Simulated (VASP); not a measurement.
Set up this calculation in VASP 6.6.1, as the native input.

```yaml
Task: electric field gradients
Functional: PBE
Potentials_or_basis: VASP PAW PBE potentials, release 64 (Ni, O)
Cutoff: 520 eV
k_mesh: 17 × 17 × 17
Occupations: fermi-dirac, width 0.03 eV
Spin: collinear spin, ferromagnetic start
Starting_moments: "[1.5, 0.0] μB"
Dipole_correction: no
Further_INCAR_settings: ALGO = Normal; EDIFF = 1e-08; NBANDS = 19
```

The structure of NiO lies in POSCAR:

```
NiO
1.0
    0.0000000000      2.0630455893      2.0630455893
    2.0630455893      0.0000000000      2.0630455893
    2.0630455893      2.0630455893      0.0000000000
Ni O
1 1
Direct
    0.0000000000      0.0000000000      0.0000000000
    0.5000000000      0.5000000000      0.5000000000
```

One way to write it, as run:

INCAR

```
SYSTEM = NiO
ALGO = Normal
EDIFF = 1E-8
ENCUT = 520
GGA = PE
ISIF = 2
ISMEAR = -1
ISPIN = 2
LASPH = .TRUE.
LCHARG = .FALSE.
LEFG = .TRUE.
LMAXMIX = 4
LORBIT = 11
LREAL = .FALSE.
LWAVE = .FALSE.
MAGMOM = 1.5 0
NBANDS = 19
NELM = 150
PREC = Accurate
SIGMA = 0.03
```

KPOINTS

```
k-points
0
G
  17 17 17
  0 0 0
```

Potentials or basis: VASP PAW PBE potentials, release 64 (Ni, O).

The run is started by

```sh
$ cat potpaw_PBE.64/Ni/POTCAR potpaw_PBE.64/O/POTCAR > POTCAR
$ mpirun -np 1 vasp_std > vasp.out
```

It gave:

The pressure is 11.9 GPa. The net moment is 1.59 μB per cell. The site moments are Ni +1.32; O +0.23 μB. The largest electric field gradient by atom is under 0.05 V/Å² on every atom. The valence electrons inside the program's atomic spheres are Ni 9.06; O 4.99.

Caveat: the cell stands under pressure; a cell with one magnetic atom can't hold antiferromagnetic order, which such compounds often take.

It took 51 s on 1 thread of Intel(R) Xeon(R) 6975P-C (Granite Rapids), with other jobs on the host, peak memory 0.21 GiB.
